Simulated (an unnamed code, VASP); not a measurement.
Two plane-wave programs on YN

```
Y N
1.0
     0.00000    2.44805    2.58955
     2.44805    0.00000    2.58955
     2.44805    2.44805    0.00000
Y N
1 1
Direct
  0.00000 0.00000 0.00000
  0.50000 0.50000 0.50000
```

Change from the starting cell: uniaxial_z strain +5.8%.

Alike in both runs: task single point; functional PBE; k mesh 10 × 10 × 10; occupations fermi-dirac, width 0.02 eV; no spin polarisation.

|  | VASP | unnamed code |
| --- | --- | --- |
| version | VASP 6.6.1 | unnamed code |
| potentials or method | VASP PAW PBE potentials, release 64 (Y_sv, N) | plane waves, PAW |
| plane-wave cutoff (eV) | 520 | 420 |
| valence electrons in the cell | 16 | 16 |

The unnamed code gave:

* pressure (GPa): -6.2
* traceless stress, the component that is largest in VASP (GPa): -5.87

What did VASP give for the same quantities?

Pressure (GPa): -6.4; traceless stress, the component that is largest in VASP (GPa): -5.86.
